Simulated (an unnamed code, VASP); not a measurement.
# InAs: VASP beside the unnamed code

```
In As
1.0
     0.05006    3.07953    3.07953
     3.07953    0.05006    3.07953
     3.07953    3.07953    0.05006
In As
1 1
Cartesian
  0.0079 0.0079 0.0079
  1.5444 1.5444 1.5444
```

Change from the starting cell: strained cell.

Alike in both runs: functional PBEsol; k mesh 12 × 12 × 12; occupations gaussian, width 0.1 eV; no spin polarisation.

The unnamed code relaxed the structure, and its values are those at the end. VASP's run is a single point on that final structure, the one shown.

|  | VASP | unnamed code |
| --- | --- | --- |
| version | VASP 6.6.1 | unnamed code |
| potentials or method | VASP PAW PBE potentials, release 64 (In_d, As), cutoff 500 eV | scalar-relativistic, plane waves, PAW |
| valence electrons in the cell | 18 | 28 |

```tsv
	VASP	unnamed code	unnamed code less VASP
gap on the k mesh at the Fermi level (eV)	none	none	-
pressure (GPa)	-0.5	-0.6	-0.08
```

VASP's potentials were made for PBE, not for PBEsol. A gap of «none» marks a metal or a gap that the smearing closes. The functional is the same, so the differences come from potentials, cutoffs and numerics. VASP's potentials hold 18 valence electrons a cell and the unnamed code's 28, so a difference there can come from the potentials and not from the codes. The unnamed code's warnings: stress scf threshold loose.

Time and hardware:

- unnamed code: 4.3 s of wall time on 4 threads of an Intel Xeon 6975P-C (Granite Rapids), started by `dft run input.yaml --threads 4 --pin off --max-ram 10240MiB --backend cpu --events-out ev --progress --plain --runs-dir out`.

Each time is that of a single run on a host shared with other jobs, which can slow it. The unnamed code's time covers its whole relaxation, of 2 steps. The unnamed code was a development build.
